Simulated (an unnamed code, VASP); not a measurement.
Two plane-wave programs on V

```
CELL_PARAMETERS angstrom
2.69407 0.00000 0.00000
-1.34704 2.33314 0.00000
0.00000 0.00000 8.79885
ATOMIC_POSITIONS crystal
V 0.00000 0.00000 0.00000
V 0.00000 0.00000 0.50000
V 0.33333 0.66667 0.25000
V 0.66667 0.33333 0.75000
```

Alike in both runs: task relaxation of cell and atoms; functional PBEsol; k mesh 13 × 13 × 4; occupations fermi-dirac, width 0.1 eV; no spin polarisation.

|  | VASP | unnamed code |
| --- | --- | --- |
| version | VASP 6.6.1 | unnamed code |
| potentials or method | VASP PAW PBE potentials, release 64 (V_sv) | plane waves (420 eV) with PAW, scalar-relativistic |
| plane-wave cutoff (eV) | 600 | 420 |
| valence electrons in the cell | 52 | 52 |

VASP gave:

- relaxed volume (Å³/atom): 13.35
- relaxed length of the cell vector where the two differ most in proportion (Å): 9.211

Q: Estimate the unnamed code's values.

A: Relaxed volume (Å³/atom): 13.35; relaxed length of the cell vector where the two differ most in proportion (Å): 9.199.

VASP's potentials were made for PBE, not for PBEsol, and the unnamed code warns of the same on its side.
